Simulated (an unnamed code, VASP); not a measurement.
# Ga3S2 in VASP and in the unnamed code

```
Ga S
1.0
     1.83961    1.06210    8.47680
    -1.83961    1.06210    8.47680
     0.00000   -2.12420    8.47680
Ga S
3 2
Direct
  0.00000 0.00000 0.00000
  0.21170 0.21170 0.21170
  0.78830 0.78830 0.78830
  0.40080 0.40080 0.40080
  0.59920 0.59920 0.59920
```

Change from the starting cell: species swapped into the Bi2Se3 type (R-3m, No. 166).

Alike in both runs: task relaxation of cell and atoms; functional PBE; k mesh 5 × 5 × 5; occupations gaussian, width 0.2 eV; no spin polarisation.

|  | VASP | unnamed code |
| --- | --- | --- |
| version | VASP 6.6.1 | unnamed code |
| potentials or method | VASP PAW PBE potentials, release 64 (Ga_d, S) | scalar-relativistic, plane waves, PAW |
| plane-wave cutoff (eV) | 600 | 420 |
| valence electrons in the cell | 51 | 51 |

VASP gave:

* gap on the k mesh at the Fermi level, each at its own relaxed structure (eV): none
* relaxed volume (Å³/atom): 19.70
* relaxed length of the cell vector where the two differ most in proportion (Å): 8.352

**Question.** What did the unnamed code give for the same quantities?

**Answer.** gap on the k mesh at the Fermi level, each at its own relaxed structure (eV): none; relaxed volume (Å³/atom): 19.95; relaxed length of the cell vector where the two differ most in proportion (Å): 8.460.

A gap of «none» marks a metal or a gap that the smearing closes.

The k mesh is coarse, so the values compare programs but aren't converged.

Time and hardware:

|  | VASP | unnamed code |
| --- | --- | --- |
| wall time | not given | 21 s |
| run on | 1 core | 1 thread |
| processor | AMD EPYC 9R45 (Zen 5) | AMD EPYC (Zen 3) |
| launch command | `mpirun -np 1 vasp_std > vasp.out` | `dft run input.yaml --threads 1 --pin off --max-ram 2560MiB --backend cpu --events-out ev --progress --plain --runs-dir out` |

Each time is that of a single run on a host shared with other jobs, which can slow it. The unnamed code's time covers its whole relaxation, of 4 steps. The unnamed code was a development build. These times show the scale of the cost.
